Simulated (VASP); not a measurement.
Input of a VASP 6.6.1 run:

The input INCAR:

```
SYSTEM = CuO
PREC     = Accurate       ! precision mode
ENCUT    = 820            ! plane-wave cutoff, eV
EDIFF    = 1E-6           ! SCF threshold, eV
ISMEAR   = 0              ! smearing method
SIGMA    = 0.1            ! smearing width, eV
LREAL    = .False.        ! projectors in reciprocal space
LASPH    = .True.         ! aspherical terms in the spheres
NELM     = 200            ! most SCF steps
ALGO     = Normal         ! electronic algorithm
ISIF     = 2              ! what is computed and relaxed
LWAVE    = .False.        ! write WAVECAR
LCHARG   = .False.        ! write CHGCAR
ISPIN    = 2              ! spin polarisation
MAGMOM   = 1 1 0 0        ! initial moments
LORBIT   = 11             ! projections on sites
LMAXMIX  = 4              ! l up to which the mixer works
GGA      = PE             ! functional
NBANDS   = 37             ! bands
GGA_COMPAT= .False.
```

KPOINTS

```
regular mesh
0
Gamma
  6 6 4
  0 0 0
```

Contents of POSCAR:

```
CuO
1.0
    2.1091193989     -2.0472261846      0.1642059639
    2.1091193989      2.0472261846      0.1642059639
   -0.4109069079      0.0000000000      5.1436703020
Cu O
2 2
Direct
    0.0000000000      0.5000000000      0.0000000000
    0.5000000000      0.0000000000      0.5000000000
    0.5000199997      0.4999800003      0.2500000000
    0.4999800003      0.5000199997      0.7500000000
```

Potentials or basis: VASP PAW PBE potentials, release 64 (Cu_sv_GW, O).

Run with:

```console
$ cat potpaw_PBE.64/Cu_sv_GW/POTCAR potpaw_PBE.64/O/POTCAR > POTCAR
$ mpirun -np 1 vasp_std > vasp.out
```

(1) Estimate the net moment.

(2) Estimate the largest force.

Answers

(1) 0.00 μB per cell.

(2) 0.010 eV/Å.

The PBE single point behind this (4 atoms in its input) needed 6.6 min on one MPI rank of Intel Xeon Platinum 8259CL (Skylake/Cascade Lake). The host was shared, so the time is rough.
